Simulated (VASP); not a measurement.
# SiGe5 (F-43m) in VASP: relaxation of cell and atoms with PBE

Aim: the relaxation of cell and atoms of SiGe5 with PBE.

Everything below comes from runs of VASP 6.6.1. Logs are shortened: lines on timing, memory, paths and dates and some standing lists are left out, and cuts for length are marked.

**1. The cell of the first run**

It takes space group F-43m (No. 216, cubic). Conventional cell: a = 7.811 Å, b = 7.811 Å, c = 7.811 Å, α = 90.00°, β = 90.00°, γ = 90.00°. Within 4.3 Å of Si (site symmetry -43m) lie 16 Ge at 3.24 to 3.38 Å. Within 4.3 Å of Ge (site symmetry -43m) lie 12 Ge at 3.24 Å and 4 Si at 3.38 Å. Within 3.6 Å of Ge (site symmetry 3m) lie 9 Ge at 2.76 to 3.24 Å and 3 Si at 3.24 Å.

The cell was generated, and may not be a known phase.

**2. Relaxation of cell and atoms, PBE**

Contents of INCAR:

```
SYSTEM = SiGe5
PREC = Accurate ; ENCUT = 600
EDIFF = 1E-6 ; ISMEAR = 0
SIGMA = 0.1 ; LREAL = .False.
LASPH = .True. ; NELM = 80
ALGO = Normal ; ISIF = 3
LWAVE = .False. ; LCHARG = .False.
GGA = PE ; IBRION = 2
NSW = 100 ; EDIFFG = -0.01
```

Contents of KPOINTS:

```
Automatic mesh
0
Gamma
  8 8 8
  0 0 0
```

Contents of POSCAR:

```
SiGe5
1.0
    0.0000000000      3.9054740205      3.9054740205
    3.9054740205      0.0000000000      3.9054740205
    3.9054740205      3.9054740205      0.0000000000
Si Ge
1 5
Direct
    0.0000000000      0.0000000000      0.0000000000
    0.2500000000      0.2500000000      0.2500000000
    0.6250656075      0.6250656075      0.6250656075
    0.1248031774      0.6250656075      0.6250656075
    0.6250656075      0.1248031774      0.6250656075
    0.6250656075      0.6250656075      0.1248031774
```

Potentials or basis: VASP PAW PBE potentials, release 64 (Si, Ge_d).

Started as:

```
$ cat potpaw_PBE.64/Si/POTCAR potpaw_PBE.64/Ge_d/POTCAR > POTCAR
$ mpirun -np 1 vasp_std > vasp.out
```

OUTCAR:

```text
SYSTEM = SiGe5
   PREC = Accurate
   ENCUT = 600
   EDIFF = 1E-6
   ISMEAR = 0
   LREAL = .False.
   LASPH = .True.
   NELM = 80
   ISIF = 3
   GGA = PE
   IBRION = 2
   NSW = 100
   EDIFFG = -0.01

 ion  position               nearest neighbor table
   1  0.000  0.000  0.000-
   2  0.250  0.250  0.250-
   3  0.625  0.625  0.625-   4 2.76   5 2.76   6 2.76   6 2.76   5 2.76   4 2.76
   4  0.125  0.625  0.625-   3 2.76   5 2.76   6 2.76   3 2.76   6 2.76   5 2.76
   5  0.625  0.125  0.625-   3 2.76   4 2.76   6 2.76   6 2.76   3 2.76   4 2.76
   6  0.625  0.625  0.125-   3 2.76   4 2.76   5 2.76   3 2.76   5 2.76   4 2.76

  LATTYP: Found a face centered cubic cell.
 ALAT       =     7.8109480410

  Lattice vectors:

 A1 = (   0.0000000000,   3.9054740205,   3.9054740205)
 A2 = (   3.9054740205,   0.0000000000,   3.9054740205)
 A3 = (   3.9054740205,   3.9054740205,   0.0000000000)

Analysis of symmetry for initial positions (statically):
=====================================================================
 Subroutine PRICEL returns:
 Original cell was already a primitive cell.

 Routine SETGRP: Setting up the symmetry group for a
 face centered cubic supercell.

 Subroutine GETGRP returns: Found 24 space group operations
 (whereof 24 operations were pure point group operations)
 out of a pool of 48 trial point group operations.

The static configuration has the point symmetry T_d .

Analysis of symmetry for dynamics (positions and initial velocities):
=====================================================================
 Subroutine PRICEL returns:
 Original cell was already a primitive cell.

 Routine SETGRP: Setting up the symmetry group for a
 face centered cubic supercell.

 Subroutine GETGRP returns: Found 24 space group operations
 (whereof 24 operations were pure point group operations)
 out of a pool of 48 trial point group operations.

The dynamic configuration has the point symmetry T_d .

 Subroutine INISYM returns: Found 24 space group operations
 (whereof 24 operations are pure point group operations),
 and found     1 'primitive' translations

----------------------------------------------------------------------------------------

                                     Primitive cell
[... 163 lines left out ...]
  energy-cutoff  :      600.00
  volume of cell :      119.14
      direct lattice vectors                 reciprocal lattice vectors
     0.000000000  3.905474020  3.905474020    -0.128025432  0.128025432  0.128025432
     3.905474020  0.000000000  3.905474020     0.128025432 -0.128025432  0.128025432
     3.905474020  3.905474020  0.000000000     0.128025432  0.128025432 -0.128025432

 POSITION                                       TOTAL-FORCE (eV/Angst)
 -----------------------------------------------------------------------------------
      0.00000      0.00000      0.00000        -0.000000     -0.000000     -0.000000
      1.95274      1.95274      1.95274        -0.000000     -0.000000     -0.000000
      4.88235      4.88235      4.88235         0.013547      0.013547      0.013547
      4.88235      2.92859      2.92859         0.013547     -0.013547     -0.013547
      2.92859      4.88235      2.92859        -0.013547      0.013547     -0.013547
      2.92859      2.92859      4.88235        -0.013547     -0.013547      0.013547
 -----------------------------------------------------------------------------------
    total drift:                                0.000000      0.000000      0.000001

  FREE ENERGIE OF THE ION-ELECTRON SYSTEM (eV)
  ---------------------------------------------------
  free  energy   TOTEN  =       -24.6774507454 eV

  energy  without entropy=      -24.6636509323  energy(sigma->0) =      -24.67055084

--------------------------------------- Ionic step        2  -------------------------------------------

 number of electron      74.0000034 magnetization

 Free energy of the ion-electron system (eV)
  ---------------------------------------------------
  ext. energy  EPLUGINS =         0.00000000
  ---------------------------------------------------
  free energy    TOTEN  =       -24.67768795 eV

  energy without entropy =      -24.66403983  energy(sigma->0) =      -24.67086389

 E-fermi :   6.3464     XC(G=0): -10.8495

 val. band max:        6.3200900238   @ k =   0.5000   0.0000   0.0000
 cond. band min:       6.3754448224   @ k =   0.5000   0.2500   0.0000
 fundamental gap:      0.0553547986
 Fermi energy:         6.3464371822

 k-point     1 :       0.0000    0.0000    0.0000
  band No.  band energies     occupation
      1     -18.5672      2.00000
      2     -18.5672      2.00000
      3     -18.5666      2.00000
      4     -18.5666      2.00000
      5     -18.5666      2.00000
      6     -18.5257      2.00000
[... 1117 lines left out ...]
     43       9.6289      0.00000
     44       9.7319      0.00000

 [... further k-points ...]

------------------------ aborting loop because EDIFF is reached ----------------------------------------

  FORCE on cell =-STRESS in cart. coord.  units (eV):
  Direction    XX          YY          ZZ          XY          YZ          ZX
  --------------------------------------------------------------------------------------
  -------------------------------------------------------------------------------------
  Total       -0.0138256     -0.0138256     -0.0138256      0.0000000      0.0000000      0.0000000
  in kB       -0.1864514     -0.1864514     -0.1864514      0.0000000      0.0000000      0.0000000
  external PRESSURE =      -0.1864514 kB  Pullay stress =       0.0000000 kB

 VOLUME and BASIS-vectors are now :
 -----------------------------------------------------------------------------
  energy-cutoff  :      600.00
  volume of cell :      118.80
      direct lattice vectors                 reciprocal lattice vectors
    -0.000000000  3.901812342  3.901812342    -0.128145579  0.128145579  0.128145579
     3.901812342  0.000000000  3.901812342     0.128145579 -0.128145579  0.128145579
     3.901812342  3.901812342 -0.000000000     0.128145579  0.128145579 -0.128145579

 POSITION                                       TOTAL-FORCE (eV/Angst)
 -----------------------------------------------------------------------------------
      7.80362      7.80362      7.80362        -0.000000     -0.000000     -0.000000
      1.95091      1.95091      1.95091        -0.000000     -0.000000     -0.000000
      4.87843      4.87843      4.87843         0.004043      0.004043      0.004043
      4.87843      2.92519      2.92519         0.004043     -0.004043     -0.004043
      2.92519      4.87843      2.92519        -0.004043      0.004043     -0.004043
      2.92519      2.92519      4.87843        -0.004043     -0.004043      0.004043
 -----------------------------------------------------------------------------------
    total drift:                                0.000000      0.000000      0.000001

  FREE ENERGIE OF THE ION-ELECTRON SYSTEM (eV)
  ---------------------------------------------------
  free  energy   TOTEN  =       -24.6776879528 eV

  energy  without entropy=      -24.6640398323  energy(sigma->0) =      -24.67086389

 reached required accuracy - stopping structural energy minimisation
```

OSZICAR:

```text
N       E                     dE             d eps       ncg     rms          rms(c)
DAV:   1     0.795597234531E+03    0.79560E+03   -0.38023E+04  2856   0.492E+03
[... 14 lines left out ...]
DAV:   1    -0.246833655056E+02   -0.59151E-02   -0.11095E-01  3176   0.415E+00    0.452E-01
DAV:   2    -0.246791726216E+02    0.41929E-02   -0.97294E-03  3256   0.117E+00    0.231E-01
DAV:   3    -0.246777680138E+02    0.14046E-02   -0.29205E-03  3216   0.613E-01    0.476E-02
DAV:   4    -0.246776979152E+02    0.70099E-04   -0.20882E-04  2800   0.169E-01    0.255E-02
DAV:   5    -0.246776867576E+02    0.11158E-04   -0.28091E-05  3116   0.620E-02    0.807E-03
DAV:   6    -0.246776880476E+02   -0.12900E-05   -0.18793E-06  1716   0.145E-02    0.336E-03
DAV:   7    -0.246776879528E+02    0.94802E-07   -0.40996E-07  1492   0.738E-03
   2 F= -.24677688E+02 E0= -.24670864E+02  d E =-.237207E-03
```

CONTCAR:

```text
SiGe5
   1.00000000000000
    -0.0000000000000000    3.9018123422967408    3.9018123422967408
     3.9018123422967408    0.0000000000000000    3.9018123422967408
     3.9018123422967408    3.9018123422967408   -0.0000000000000000
  Si              Ge
     1     5
Direct
     1.0000000000000000    1.0000000000000000    1.0000000000000000
     0.2500000000000000    0.2500000000000000    0.2500000000000000
     0.6251492759745141    0.6251492759745141    0.6251492759745141
     0.1245521719764488    0.6251492759745141    0.6251492759745141
     0.6251492759745141    0.1245521719764488    0.6251492759745141
     0.6251492759745141    0.6251492759745141    0.1245521719764488

  0.00000000E+00  0.00000000E+00  0.00000000E+00
  0.00000000E+00  0.00000000E+00  0.00000000E+00
  0.00000000E+00  0.00000000E+00  0.00000000E+00
  0.00000000E+00  0.00000000E+00  0.00000000E+00
  0.00000000E+00  0.00000000E+00  0.00000000E+00
  0.00000000E+00  0.00000000E+00  0.00000000E+00
```

Run time: 5.7 min. Hardware: 1 thread of Intel Xeon 8481C, shared host; peak memory 0.41 GiB.

Results:

```yaml
Free_energy: -24.6777 eV
Relaxed_volume: 19.80 Å³/atom
Relaxed_cell: a = 5.518 Å, b = 5.518 Å, c = 5.518 Å, α = 60.00°, β = 60.00°, γ = 60.00°
Space_group_after_relaxing_to_0.1_Å: F-43m (No. 216)
Energy_gained_by_relaxing: 0.0 meV/atom
Ionic_steps: 2
Pressure_after_relaxing: 0.0 GPa
Largest_force_after_relaxing: 0.007 eV/Å
Band_gap_on_the_k_mesh: zero (bands 37 and 38 overlap by 1.78 eV)
```

Forces on the atoms (eV/Å):
```
Si   0.000  0.000  0.000
Ge   0.000  0.000  0.000
Ge   0.004  0.004  0.004
Ge   0.004 -0.004 -0.004
Ge  -0.004  0.004 -0.004
Ge  -0.004 -0.004  0.004
```

The path:
| step | energy change (eV) | largest force (eV/Å) | pressure (GPa) | volume (Å³) |
| --- | --- | --- | --- | --- |
| 1 | 0.0000 | 0.0235 | -0.16 | 119.14 |
| 2 | -0.0002 | 0.0070 | -0.02 | 118.80 |

Final structure:
```
CELL_PARAMETERS angstrom
0.00000 3.90181 3.90181
3.90181 0.00000 3.90181
3.90181 3.90181 0.00000
ATOMIC_POSITIONS crystal
Si 0.00000 0.00000 0.00000
Ge 0.25000 0.25000 0.25000
Ge 0.62515 0.62515 0.62515
Ge 0.12455 0.62515 0.62515
Ge 0.62515 0.12455 0.62515
Ge 0.62515 0.62515 0.12455
```

The gap in the log of VASP goes by the Fermi energy; the results here count the filled bands.